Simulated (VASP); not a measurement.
Here is a VASP 6.6.1 calculation.

Contents of INCAR:

```
PREC = Accurate
ENCUT = 520
EDIFF = 1E-6
ISMEAR = 0
SIGMA = 0.15
LREAL = F
LASPH = T
NELM = 60
ALGO = Normal
ISIF = 2
LWAVE = F
LCHARG = F
GGA = PE
NBANDS = 16
```

The input KPOINTS:

```
regular mesh
0
Gamma
  14 14 14
```

The input POSCAR:

```
GaSb
1.0
    0.0000000000      2.9825250000      2.9060500000
    2.9825250000      0.0000000000      2.9060500000
    2.9825250000      2.9825250000      0.0000000000
Ga Sb
1 1
Direct
    0.0000000000      0.0000000000      0.0000000000
    0.7500000000      0.7500000000      0.7500000000
```

Potentials or basis: VASP PAW PBE potentials, release 64 (Ga_d, Sb).

Run with:

```console
$ cat potpaw_PBE.64/Ga_d/POTCAR potpaw_PBE.64/Sb/POTCAR > POTCAR
$ mpirun -np 1 vasp_std > vasp.out
```

(1) Predict the band gap on the k mesh.

(2) Estimate the pressure.

Results:

(1) 0.45 eV (least direct gap 0.68 eV).

(2) 9.6 GPa.

Caveat: the cell differs from its parent crystal (strain -0.025 along x and y, -0.050 along z); the cell stands under pressure; semilocal functionals underestimate gaps, and a narrow one can read as zero; spin-orbit coupling is left out, which moves the levels of the heavy elements.

Timing: the PBE single point behind this (2 atoms in its input) took 86 s (wall time) on one MPI rank of Intel Xeon 6975P-C (Granite Rapids). The host was shared, so the time is rough.
